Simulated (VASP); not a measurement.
Wanted: the native input for a VASP 6.6.1 run.

- Task: single point
- Functional: LDA
- Potentials or basis: VASP PAW LDA potentials, release 64 (C_h)
- Cutoff: 1000 eV
- k mesh: 20 × 20 × 20
- Occupations: fermi-dirac, width 0.08 eV
- Spin: no spin polarisation
- Dipole correction: no
- k mesh for the DOS: 30 × 30 × 30
- Occupations for the DOS: tetrahedron
- Further INCAR settings: ALGO = Normal; EDIFF = 1e-06

Crystal: C.

```xyz
2
Lattice="0.0000 1.7659 1.7659 1.7659 0.0000 1.7659 1.7659 1.7659 0.0000" Properties=species:S:1:pos:R:3 pbc="T T T"
C    -0.4415   -0.4415   -0.4415
C     0.4415    0.4415    0.4415
```

The input as run:

POSCAR

```
C
1.0
    0.0000000000      1.7658694851      1.7658694851
    1.7658694851      0.0000000000      1.7658694851
    1.7658694851      1.7658694851      0.0000000000
C
2
Direct
   -0.1250000000     -0.1250000000     -0.1250000000
    0.1250000000      0.1250000000      0.1250000000
```

INCAR.step1

```
SYSTEM = C
  PREC = Accurate
  ENCUT = 1000
  EDIFF = 1E-6
  ISMEAR = -1
  SIGMA = 0.08
  LREAL = .False.
  LASPH = .True.
  NELM = 120
  ALGO = Normal
  ISIF = 2
  LWAVE = .False.
  LCHARG = .True.
  GGA = CA
  NBANDS = 11
  GGA_COMPAT = .False.
  NEDOS = 2001
  LORBIT = 11
```

KPOINTS.step1

```
regular mesh
0
Gamma
  20 20 20
  0 0 0
```

INCAR.step2

```
SYSTEM = C
  PREC = Accurate
  ENCUT = 1000
  EDIFF = 1E-6
  ISMEAR = -5
  SIGMA = 0.08
  LREAL = .False.
  LASPH = .True.
  NELM = 120
  ALGO = Normal
  ISIF = 2
  LWAVE = .False.
  LCHARG = .False.
  GGA = CA
  LORBIT = 11
  NEDOS = 2001
  ICHARG = 11
  GGA_COMPAT = .False.
```

KPOINTS.step2

```
regular mesh
0
Gamma
  30 30 30
  0 0 0
```

Potentials or basis: VASP PAW LDA potentials, release 64 (C_h).

Launch:

```bash
$ cat potpaw_LDA.64/C_h/POTCAR > POTCAR
$ cp INCAR.step1 INCAR
$ cp KPOINTS.step1 KPOINTS
$ mpirun -np 1 vasp_std > vasp.out
$ cp INCAR.step2 INCAR
$ cp KPOINTS.step2 KPOINTS
$ mpirun -np 1 vasp_std > vasp.out
```

Results of the run:

```
Valence electrons inside the program's atomic spheres : C 1.48
```

It took 85 s on 1 thread of Intel(R) Xeon(R) 6975P-C (Granite Rapids), with other jobs on the host, peak memory 0.25 GiB.
